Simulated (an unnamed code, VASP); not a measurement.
SnIr3: VASP beside the unnamed code

```
CELL_PARAMETERS angstrom
2.78703 1.60909 3.07744
-2.78703 1.60909 3.07744
0.00000 -3.21818 3.07744
ATOMIC_POSITIONS crystal
Sn 0.00000 0.00000 0.00000
Ir 0.00000 0.00000 0.50000
Ir 0.50000 0.00000 0.00000
Ir 0.00000 0.50000 0.00000
```

Alike in both runs: task relaxation of cell and atoms; functional PBE; k mesh 6 × 6 × 6; occupations gaussian, width 0.1 eV; no spin polarisation.

```csv
,VASP,unnamed code
version,VASP 6.6.1,unnamed code
potentials or method,"VASP PAW PBE potentials, release 64 (Sn_d, Ir), cutoff 600 eV","scalar-relativistic, plane waves, PAW"
valence electrons in the cell,41,65
```

|  | VASP | unnamed code | unnamed code less VASP |
| --- | --- | --- | --- |
| gap on the k mesh at the Fermi level, each at its own relaxed structure (eV) | none | none | - |
| relaxed volume (Å³/atom) | 25.91 | 25.91 | -0.003 |
| relaxed cell length with the largest relative difference (Å) | 5.497 | 5.502 | +0.0050 |

A gap of «none» marks a metal or a gap that the smearing closes. VASP's potentials hold 41 valence electrons a cell and the unnamed code's 65, so a difference there can come from the potentials and not from the codes.

Spin-orbit coupling is off throughout. Noted on VASP's run: the volume moved by over 15 %.

Cost of the runs:

|  | VASP | unnamed code |
| --- | --- | --- |
| wall time | not given | 112 s |
| run on | 1 core | 1 thread |
| processor | Intel Xeon 6975P-C (Granite Rapids) | Intel Xeon at 2.7 GHz |
| launch command | `mpirun -np 1 vasp_std > vasp.out` | `dft run input.yaml --threads 1 --pin off --max-ram 2560MiB --backend cpu --events-out ev --progress --plain --runs-dir out` |

Each run was timed once on a shared host, so it is rough. The unnamed code's time covers its whole relaxation, of 18 steps. The unnamed code was a development build. These times show the scale of the cost.
